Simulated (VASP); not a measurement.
Wanted: the native input for a VASP 6.6.1 run.

```
Task                   : single point
Functional             : PBE
Potentials or basis    : VASP PAW PBE potentials, release 64 (In_d, P)
Cutoff                 : 500 eV
k mesh                 : 10 × 10 × 10
Occupations            : fermi-dirac, width 0.02 eV
Spin                   : no spin polarisation
Dipole correction      : no
Further INCAR settings : ALGO = Normal; EDIFF = 1e-06; NBANDS = 16
```

The structure of InP (zincblende type) lies in POSCAR:

```
InP
1.0
    0.0000000000      2.9797366534      2.9797366534
    2.9797366534      0.0000000000      2.9797366534
    2.9797366534      2.9797366534      0.0000000000
In P
1 1
Direct
    0.0000000000      0.0000000000      0.0000000000
    0.2500000000      0.2500000000      0.2500000000
```

These files were run (other wordings do the same):

INCAR

```
SYSTEM = InP
PREC = Accurate
ENCUT = 500
EDIFF = 1E-6
ISMEAR = -1
SIGMA = 0.02
LREAL = .FALSE.
LASPH = .TRUE.
NELM = 120
ALGO = Normal
ISIF = 2
LWAVE = .FALSE.
LCHARG = .FALSE.
GGA = PE
NBANDS = 16
GGA_COMPAT = .FALSE.
```

KPOINTS

```
regular mesh
0
G
  10 10 10
  0 0 0
```

Potentials or basis: VASP PAW PBE potentials, release 64 (In_d, P).

Launch:

```bash
$ cat potpaw_PBE.64/In_d/POTCAR potpaw_PBE.64/P/POTCAR > POTCAR
$ mpirun -np 1 vasp_std > vasp.out
```

It gave:

* Pressure: 0.0 GPa
* Band gap on the k mesh: 0.44 eV

Caveat: semilocal functionals underestimate gaps, and a narrow one can read as zero; spin-orbit coupling is left out, which moves the levels of the heavy elements.

Wall time 36 s on 1 thread of Intel Xeon 8481C, on a shared host, peak memory 0.19 GiB.
